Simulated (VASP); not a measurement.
Wanted: the native input for a VASP 6.6.1 run.

```
Task                   : single point
Functional             : r2SCAN
Potentials or basis    : VASP PAW PBE potentials, release 64 (Sb)
Cutoff                 : 520 eV
k mesh                 : 6 × 6 × 2
Occupations            : gaussian, width 0.1 eV
Spin                   : no spin polarisation
Dipole correction      : no
Further INCAR settings : ALGO = Normal; EDIFF = 1e-06; NBANDS = 18
```

Sb:

```xyz
4
Lattice="3.5784 0.0000 0.0000 -1.7892 3.0990 0.0000 0.0000 0.0000 11.5410" Properties=species:S:1:pos:R:3 pbc="T T T"
Sb    0.0000    0.0000    0.0000
Sb    0.0000    0.0000    5.7705
Sb    0.0000    2.0660    8.6558
Sb    1.7892    1.0330    2.8853
```

This isn't the form of Sb at room conditions, which is rhombohedral.

These files were run (other wordings do the same):

POSCAR

```
Sb
1.0
    3.5783976496      0.0000000000      0.0000000000
   -1.7891988248      3.0989832694      0.0000000000
    0.0000000000      0.0000000000     11.5410386985
Sb
4
Direct
    0.0000000000      0.0000000000      0.0000000000
    0.0000000000      0.0000000000      0.5000000000
    0.3333333333      0.6666666667      0.7500000000
    0.6666666667      0.3333333333      0.2500000000
```

INCAR.step1

```
SYSTEM = Sb
ALGO     = Normal         ! electronic algorithm
EDIFF    = 1E-4           ! SCF threshold, eV
ENCUT    = 520            ! plane-wave cutoff, eV
GGA      = PE             ! functional
ISMEAR   = 0              ! smearing method
LASPH    = .TRUE.         ! aspherical terms in the spheres
LCHARG   = .FALSE.        ! write CHGCAR
LREAL    = .FALSE.        ! projectors in reciprocal space
LWAVE    = .TRUE.         ! write WAVECAR
NBANDS   = 18             ! bands
NELM     = 100            ! most SCF steps
PREC     = Accurate       ! precision mode
SIGMA    = 0.1            ! smearing width, eV
```

INCAR.step2

```
SYSTEM = Sb
ALGO     = Normal         ! electronic algorithm
EDIFF    = 1E-6           ! SCF threshold, eV
ENCUT    = 520            ! plane-wave cutoff, eV
ISIF     = 2              ! what is computed and relaxed
ISMEAR   = 0              ! smearing method
ISTART   = 1            
LASPH    = .TRUE.         ! aspherical terms in the spheres
LCHARG   = .TRUE.         ! write CHGCAR
LELF     = .TRUE.         ! ELF
LMIXTAU  = .TRUE.       
LREAL    = .FALSE.        ! projectors in reciprocal space
LVHAR    = .TRUE.       
LWAVE    = .FALSE.        ! write WAVECAR
METAGGA  = R2SCAN         ! meta-GGA
NBANDS   = 18             ! bands
NELM     = 100            ! most SCF steps
PREC     = Accurate       ! precision mode
SIGMA    = 0.1            ! smearing width, eV
```

KPOINTS

```
k-points
0
G
  6 6 2
  0 0 0
```

Potentials or basis: VASP PAW PBE potentials, release 64 (Sb).

Launch:

```console
$ cat potpaw_PBE.64/Sb/POTCAR > POTCAR
$ cp INCAR.step1 INCAR
$ mpirun -np 1 vasp_std > vasp.out
$ cp INCAR.step2 INCAR
$ mpirun -np 1 vasp_std > vasp.out
```

Results of the run:

```
Pressure               : -7.2 GPa
Band gap on the k mesh : zero (bands 10 and 11 overlap by 5.64 eV)
```

Caveat: the cell stands under tension; the PAW data sets were made with another functional, which shifts forces and pressure a little; spin-orbit coupling is left out, which moves the levels of the heavy elements.

Run time: 64 s on 1 thread of Intel(R) Xeon(R) 6975P-C (Granite Rapids), with other jobs on the host, peak memory 0.27 GiB.
